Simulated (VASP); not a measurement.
# In4Sb3As (Cm) in VASP: a series of runs

Runs on In4Sb3As. Level: PBE. Tasks: single point.

All numbers are computed with VASP 6.6.1; they aren't measurements. Logs are shortened: lines on timing, memory, paths and dates and some standing lists are left out, and cuts for length are marked.

## (1) The cell of the first run

It takes space group Cm (No. 8, monoclinic). Conventional cell: a = 16.906 Å, b = 4.552 Å, c = 7.869 Å, α = 90.00°, β = 117.71°, γ = 90.00°. Within 3.5 Å of As (site symmetry m) lie 4 In at 2.69 to 2.72 Å. Sb (site symmetry m) has 4 In at 2.80 to 2.85 Å within 3.7 Å. Within 3.7 Å of Sb (site symmetry m) lie 4 In at 2.81 to 2.85 Å. Sb (site symmetry m) has 4 In at 2.80 to 2.85 Å within 3.7 Å. Within 3.5 Å of In (site symmetry m) lie 1 As at 2.69 Å and 3 Sb at 2.82 to 2.83 Å. In (site symmetry m) has 1 As at 2.69 Å and 3 Sb at 2.83 to 2.85 Å within 3.5 Å. Within 3.7 Å of In (site symmetry m) lie 4 Sb at 2.80 to 2.81 Å. Within 3.6 Å of In (site symmetry m) lie 2 As at 2.72 Å and 2 Sb at 2.85 Å.

## (2) Single point, PBE

The input, INCAR:

```
SYSTEM = In4Sb3As
PREC = Accurate ; ENCUT = 520
EDIFF = 1E-7 ; ISMEAR = -1
SIGMA = 0.02 ; LREAL = .False.
LASPH = .True. ; NELM = 100
ALGO = Normal ; ISIF = 2
LWAVE = .False. ; LCHARG = .False.
GGA = PE ; NBANDS = 46
KPAR = 2
```

The input, KPOINTS:

```
Automatic mesh
0
Gamma
  6 6 4
  0 0 0
```

The input, POSCAR:

```
In4Sb3As
1.0
    8.4567716377     -2.2757657605      0.0290951168
    8.4567716377      2.2757657605      0.0290951168
   -3.6886205826      0.0000000000      6.9508744731
As Sb In
1 3 4
Direct
   -0.0002423344     -0.0002423344      0.6654016457
    0.7475031044      0.7475031044      0.0791245076
    0.5000229778      0.5000229778      0.1689515801
    0.2538426704      0.2538426704      0.5874607500
    0.1794563903      0.1794563903      0.8434367422
    0.9376547266      0.9376547266      0.2830731242
    0.6877817449      0.6877817449      0.3560343460
    0.4439807199      0.4439807199      0.7665173041
```

Potentials or basis: VASP PAW PBE potentials, release 64 (As, Sb, In_d).

Launch:

```bash
cat potpaw_PBE.64/As/POTCAR potpaw_PBE.64/Sb/POTCAR potpaw_PBE.64/In_d/POTCAR > POTCAR
mpirun -np 2 vasp_std > vasp.out
```

OUTCAR:

```text
SYSTEM = In4Sb3As
   PREC = Accurate
   ENCUT = 520
   EDIFF = 1E-7
   ISMEAR = -1
   LREAL = .False.
   LASPH = .True.
   NELM = 100
   ISIF = 2
   GGA = PE

 ion  position               nearest neighbor table
   1  1.000  1.000  0.665-   6 2.69   5 2.69   8 2.72   8 2.72
   2  0.748  0.748  0.079-   7 2.80   5 2.82   5 2.82   6 2.85
   3  0.500  0.500  0.169-   7 2.81   6 2.83   6 2.83   8 2.85
   4  0.254  0.254  0.587-   7 2.80   7 2.80   5 2.83   8 2.85
   5  0.179  0.179  0.843-   1 2.69   2 2.82   2 2.82   4 2.83
   6  0.938  0.938  0.283-   1 2.69   3 2.83   3 2.83   2 2.85
   7  0.688  0.688  0.356-   2 2.80   4 2.80   4 2.80   3 2.81
   8  0.444  0.444  0.767-   1 2.72   1 2.72   4 2.85   3 2.85

  Warning from LATTYP: Got some problem with cell dimensions!
  Tried to take original basis but could not verify dimensions!
  LATTYP: Found a base centered monoclinic cell.
 ALAT       =    16.9062402633
 B/A-ratio  =     0.2692219825
 C/A-ratio  =     0.4654472442
 COS(beta)  =    -0.4649767417

  Lattice vectors:

 A1 = (  -4.7681510551,   2.2757657605,  -6.9799695899)
 A2 = (  -4.7681510551,  -2.2757657605,  -6.9799695899)
 A3 = (  -3.6886205826,   0.0000000000,   6.9508744731)

Analysis of symmetry for initial positions (statically):
=====================================================================
 Subroutine PRICEL returns:
 Original cell was already a primitive cell.

 Routine SETGRP: Setting up the symmetry group for a
 base centered monoclinic supercell.

 Subroutine GETGRP returns: Found  2 space group operations
 (whereof  2 operations were pure point group operations)
 out of a pool of  4 trial point group operations.

The static configuration has the point symmetry C_1h.

Analysis of symmetry for dynamics (positions and initial velocities):
=====================================================================
 Subroutine PRICEL returns:
 Original cell was already a primitive cell.

 Routine SETGRP: Setting up the symmetry group for a
 base centered monoclinic supercell.

 Subroutine GETGRP returns: Found  2 space group operations
 (whereof  2 operations were pure point group operations)
 out of a pool of  4 trial point group operations.

The dynamic configuration has the point symmetry C_1h.

 Subroutine INISYM returns: Found  2 space group operations
 (whereof  2 operations are pure point group operations),
 and found     1 'primitive' translations

----------------------------------------------------------------------------------------

                                     Primitive cell

  volume of cell :     268.0364

  direct lattice vectors                    reciprocal lattice vectors
     8.456771638 -2.275765761  0.029095117     0.059016468 -0.219706267  0.031318269
     8.456771638  2.275765761  0.029095117     0.059016468  0.219706267  0.031318269
    -3.688620583  0.000000000  6.950874473    -0.000494065  0.000000000  0.143604605

  length of vectors
     8.757679079  8.757679079  7.868962939     0.229640200  0.229640200  0.143605455

  position of ions in fractional coordinates (direct lattice)
     0.999757666  0.999757666  0.665401646
     0.747503104  0.747503104  0.079124508
     0.500022978  0.500022978  0.168951580
     0.253842670  0.253842670  0.587460750
     0.179456390  0.179456390  0.843436742
     0.937654727  0.937654727  0.283073124
     0.687781745  0.687781745  0.356034346
     0.443980720  0.443980720  0.766517304

  ion indices of the primitive-cell ions
   primitive index   ion index
                 1           1
                 2           2
                 3           3
                 4           4
                 5           5
                 6           6
                 7           7
                 8           8

----------------------------------------------------------------------------------------

 KPOINTS: Automatic mesh

Automatic generation of k-mesh.
 Grid dimensions read from file:
 generate k-points for:    6    6    4

 Generating k-lattice:

  Cartesian coordinates                     Fractional coordinates (reciprocal lattice)
     0.009836078 -0.036617711  0.005219712     0.166666667  0.000000000  0.000000000
     0.009836078  0.036617711  0.005219712     0.000000000  0.166666667  0.000000000
    -0.000123516  0.000000000  0.035901151     0.000000000  0.000000000  0.250000000

  Length of vectors
     0.038273367  0.038273367  0.035901364

  Shift w.r.t. Gamma in fractional coordinates (k-lattice)
     0.000000000  0.000000000  0.000000000

 Subroutine IBZKPT returns following result:
 ===========================================

 Found     47 irreducible k-points:

 Following reciprocal coordinates:
            Coordinates               Weight
  0.000000  0.000000  0.000000      1.000000
  0.166667 -0.000000  0.000000      4.000000
  0.333333  0.000000 -0.000000      4.000000
  0.500000 -0.000000  0.000000      2.000000
  0.166667  0.166667  0.000000      2.000000
  0.333333  0.166667  0.000000      4.000000
[... 16 lines left out ...]
 -0.333333  0.166667  0.250000      4.000000
 -0.166667  0.166667  0.250000      4.000000
 [... further k-points ...]
   k-points           NKPTS =     47   k-points in BZ     NKDIM =     47   number of bands    NBANDS=     46
   number of dos      NEDOS =    301   number of ions     NIONS =      8
   total plane-waves  NPLWV = 294000
   dimension x,y,z NGX =    70 NGY =   70 NGZ =   60
   dimension x,y,z NGXF=   140 NGYF=  140 NGZF=  120
   ions per type =               1   3   4
   NGX,Y,Z   is equivalent  to a cutoff of  13.29, 13.29, 12.68 a.u.
   NGXF,Y,Z  is equivalent  to a cutoff of  26.58, 26.58, 25.35 a.u.
 SYSTEM =  In4Sb3As
   PREC   = accura    normal or accurate (medium, high low for compatibility)
   ISTART =      0    job   : 0-new  1-cont  2-samecut
   ICHARG =      2    charge: 1-file 2-atom 10-const
   ISPIN  =      1    spin polarized calculation?
   LNONCOLLINEAR =      F non collinear calculations
   LSORBIT =      F    spin-orbit coupling
   LASPH  =      T    aspherical Exc in radial PAW
   ENCUT  =  520.0 eV  38.22 Ry    6.18 a.u.  16.28 16.28 14.63*2*pi/ulx,y,z
   NELM   =    100;   NELMIN=  2; NELMDL= -5     # of ELM steps
   EDIFF  = 0.1E-06   stopping-criterion for ELM
   LREAL  =      F    real-space projection
   EDIFFG = 0.1E-05   stopping-criterion for IOM
   NSW    =      0    number of steps for IOM
   IBRION =     -1    ionic relax: 0-MD 1-quasi-New 2-CG
   NFREE  =      0    steps in history (QN), initial steepest desc. (CG)
   ISIF   =      2    stress and relaxation
   ISYM   =      2    0-nonsym 1-usesym 2-fastsym
   POTIM  = 0.5000    time-step for ionic-motion
   TEBEG  =    0.0;   TEEND  =   0.0 temperature during run
   PSTRESS=    0.0 pullay stress
   NELECT =      72.0000    total number of electrons
   NUPDOWN=      -1.0000    fix difference up-down
   EMIN   =  10.00;   EMAX   =-10.00  energy-range for DOS
   EFERMI =   0.00;   METHOD = LEGACY
   ISMEAR =    -1;   SIGMA  =   0.02  broadening in eV -4-tet -1-fermi 0-gaus
   EFERMI_NEDOS =   21; number of points for ismear=-14 and -15
   IALGO  =     38    algorithm
   IMIX   =      4    mixing-type and parameters
     AMIX     =   0.40;   BMIX     =  1.00
     AMIX_MAG =   1.60;   BMIX_MAG =  1.00
  volume/ion in A,a.u.               =      33.50       226.10
  Fermi-wavevector in a.u.,A,eV,Ry     =   1.056301  1.996120 15.181000  1.115772
  Thomas-Fermi vector in A             =   2.191532
   LORBIT       =      0    0 simple, 1 ext, 2 COOP (PROOUT), +10 PAW based schemes
   GGA     = PE    functional components
   LHFCALC =     F    Hartree Fock is set to
   AEXX    =    0.0000 exact exchange contribution
   IVDW    =     0    specifies the selected vdW correction
   LEPSILON=     F    determine dielectric tensor
   LRPA    =     F    only Hartree local field effects (RPA)
 non-spin polarized calculation
  energy-cutoff  :      520.00
  volume of cell :      268.04
 maximum number of plane-waves:      7261
 NGX is ok and might be reduce to    70
   NGX = 33   NGY = 33   NGZ = 29

 number of electron      71.9999997 magnetization

 Free energy of the ion-electron system (eV)
  ---------------------------------------------------
  ext. energy  EPLUGINS =         0.00000000
  ---------------------------------------------------
  free energy    TOTEN  =       -28.31053664 eV

  energy without entropy =      -28.31007164  energy(sigma->0) =      -28.31030414

 E-fermi :   4.7522     XC(G=0):  -8.6289

 val. band max:        4.7456336953   @ k =   0.0000   0.0000   0.0000
 cond. band min:       4.7549852873   @ k =   0.0000   0.0000   0.0000
 fundamental gap:      0.0093515920
 Fermi energy:         4.7521585964

 k-point     1 :       0.0000    0.0000    0.0000
  band No.  band energies     occupation
      1     -10.0135      2.00000
      2      -9.9722      2.00000
      3      -9.9317      2.00000
      4      -9.9115      2.00000
      5      -9.8990      2.00000
      6      -9.8874      2.00000
[... 38 lines left out ...]
     45       7.9992      0.00000
     46       9.2153      0.00000

 k-point     2 :       0.1667   -0.0000    0.0000
  band No.  band energies     occupation
      1     -10.0135      2.00000
      2      -9.9723      2.00000
      3      -9.9392      2.00000
      4      -9.9088      2.00000
      5      -9.8944      2.00000
      6      -9.8856      2.00000
[... 38 lines left out ...]
     45       8.3554      0.00000
     46       8.8695      0.00000

 k-point     3 :       0.3333    0.0000   -0.0000
  band No.  band energies     occupation
      1     -10.0191      2.00000
      2      -9.9730      2.00000
      3      -9.9441      2.00000
      4      -9.9088      2.00000
      5      -9.8978      2.00000
      6      -9.8842      2.00000
[... 1018 lines left out ...]
     45       9.1939      0.00000
     46       9.4464      0.00000

 k-point    24 :      -0.1667    0.1667    0.2500
  band No.  band energies     occupation
      1     -10.0198      2.00000
      2      -9.9754      2.00000
      3      -9.9432      2.00000
      4      -9.9109      2.00000
      5      -9.8963      2.00000
      6      -9.8835      2.00000
[... 38 lines left out ...]
     45       8.8407      0.00000
     46       8.9903      0.00000

 [... further k-points ...]
[... 5 lines left out ...]
  --------------------------------------------------------------------------------------
  -------------------------------------------------------------------------------------
  Total        2.5263827      2.5569585      2.5350776      0.0000000      0.0000000      0.0026964
  in kB       15.1013556     15.2841213     15.1533287      0.0000000      0.0000000      0.0161175
  external PRESSURE =      15.1796019 kB  Pullay stress =       0.0000000 kB

 VOLUME and BASIS-vectors are now :
 -----------------------------------------------------------------------------
  energy-cutoff  :      520.00
  volume of cell :      268.04
      direct lattice vectors                 reciprocal lattice vectors
     8.456771638 -2.275765761  0.029095117     0.059016468 -0.219706267  0.031318269
     8.456771638  2.275765761  0.029095117     0.059016468  0.219706267  0.031318269
    -3.688620583  0.000000000  6.950874473    -0.000494065  0.000000000  0.143604605

 POSITION                                       TOTAL-FORCE (eV/Angst)
 -----------------------------------------------------------------------------------
     14.45503      0.00000      4.68330        -0.018802      0.000000      0.005730
     12.35107      0.00000      0.59348         0.014681      0.000000     -0.006432
      7.83396      0.00000      1.20346        -0.010248      0.000000     -0.015349
      2.12646      0.00000      4.09814         0.007375      0.000000      0.016804
     -0.07587      0.00000      5.87307         0.010877      0.000000      0.001628
     14.81491      0.00000      2.02217        -0.003873      0.000000     -0.012566
     10.31955      0.00000      2.51477        -0.001925      0.000000      0.002760
      4.68190      0.00000      5.35380         0.001914      0.000000      0.007425
 -----------------------------------------------------------------------------------
    total drift:                               -0.001710      0.000000     -0.001193

  FREE ENERGIE OF THE ION-ELECTRON SYSTEM (eV)
  ---------------------------------------------------
  free  energy   TOTEN  =       -28.3105366359 eV

  energy  without entropy=      -28.3100716422  energy(sigma->0) =      -28.31030414
```

Wall time 12 min (2 MPI ranks of Intel Xeon Platinum 8488C (Sapphire Rapids), shared host); peak memory 0.94 GiB.

What came out:

| Property | Result |
| --- | --- |
| Free energy | -28.3105 eV |
| Pressure | 1.5 GPa |
| Largest force | 0.020 eV/Å |
| Band gap on the k mesh | 0.01 eV |

Forces on the atoms (eV/Å):
```
As  -0.019  0.000  0.006
Sb   0.015  0.000 -0.006
Sb  -0.010  0.000 -0.015
Sb   0.007  0.000  0.017
In   0.011  0.000  0.002
In  -0.004  0.000 -0.013
In  -0.002  0.000  0.003
In   0.002  0.000  0.007
```

Caveat: semilocal functionals underestimate gaps, and a narrow one can read as zero; spin-orbit coupling is left out, which moves the levels of the heavy elements. A k mesh can miss the band edges.

## (3) Single point, PBE

This run uses another cell than the first one, of 34.74 Å³/atom.

The input, INCAR:

```
SYSTEM = In4Sb3As
PREC     = Accurate       ! precision mode
ENCUT    = 520            ! plane-wave cutoff, eV
EDIFF    = 1E-6           ! SCF threshold, eV
ISMEAR   = -1             ! smearing method
SIGMA    = 0.02           ! smearing width, eV
LREAL    = .FALSE.        ! projectors in reciprocal space
LASPH    = .TRUE.         ! aspherical terms in the spheres
NELM     = 100            ! most SCF steps
ALGO     = Normal         ! electronic algorithm
ISIF     = 2              ! what is computed and relaxed
LWAVE    = .FALSE.        ! write WAVECAR
LCHARG   = .TRUE.         ! write CHGCAR
GGA      = PE             ! functional
LVHAR    = .TRUE.       
NBANDS   = 46             ! bands
KPAR     = 2
```

The input, KPOINTS:

```
regular mesh
0
G
  6 6 4
  0 0 0
```

The input, POSCAR:

```
In4Sb3As
1.0
    8.5554245675     -2.3048595892      0.0267783185
    8.5554245675      2.3048595892      0.0267783185
   -3.7338475967      0.0000000000      7.0360272061
As Sb In
1 3 4
Direct
   -0.0002510276     -0.0002510276      0.6656557211
    0.7475974692      0.7475974692      0.0790895180
    0.4999743758      0.4999743758      0.1689895288
    0.2534706490      0.2534706490      0.5868204776
    0.1796918956      0.1796918956      0.8437829659
    0.9379228987      0.9379228987      0.2833773852
    0.6878509253      0.6878509253      0.3557132165
    0.4437428139      0.4437428139      0.7665711869
```

Potentials or basis: VASP PAW PBE potentials, release 64 (As, Sb, In_d).

Launch:

```bash
cat potpaw_PBE.64/As/POTCAR potpaw_PBE.64/Sb/POTCAR potpaw_PBE.64/In_d/POTCAR > POTCAR
mpirun -np 2 vasp_std > vasp.out
```

Run time: 11 min. Hardware: 2 MPI ranks of Intel Xeon Platinum 8488C (Sapphire Rapids), shared host; peak memory 0.89 GiB.

The run converged. Its results:

```
Free energy            : -28.3567 eV
Pressure               : 0.0 GPa
Largest force          : 0.008 eV/Å
Band gap on the k mesh : 0.01 eV
```

Forces in eV/Å, atoms in the order of the input:
```
As  -0.002  0.000  0.000
Sb   0.000  0.000  0.000
Sb   0.001  0.000  0.003
Sb   0.000  0.000 -0.001
In   0.005  0.000  0.004
In   0.001  0.000 -0.008
In  -0.002  0.000  0.001
In  -0.003  0.000  0.002
```

Levels at points of the mesh, in eV from the valence-band top:
```csv
k point,band 34,band 35,band 36,band 37,band 38,band 39
"(0.00, 0.00, 0.00)",-0.80,-0.17,0.00,0.01,0.36,0.98
"(0.50, 0.00, 0.00)",-1.97,-1.48,-1.26,1.69,1.87,2.66
"(0.50, 0.50, 0.00)",-0.62,-0.41,-0.39,0.37,1.06,1.24
"(0.00, 0.00, 0.50)",-0.84,-0.84,-0.63,0.69,1.25,1.87
"(0.50, 0.00, 0.50)",-1.67,-1.49,-0.96,0.88,1.02,1.18
"(0.50, 0.50, 0.50)",-0.84,-0.78,-0.62,1.09,1.23,1.27
```

Caveat: semilocal functionals underestimate gaps, and a narrow one can read as zero; spin-orbit coupling is left out, which moves the levels of the heavy elements. A k mesh can miss the band edges.
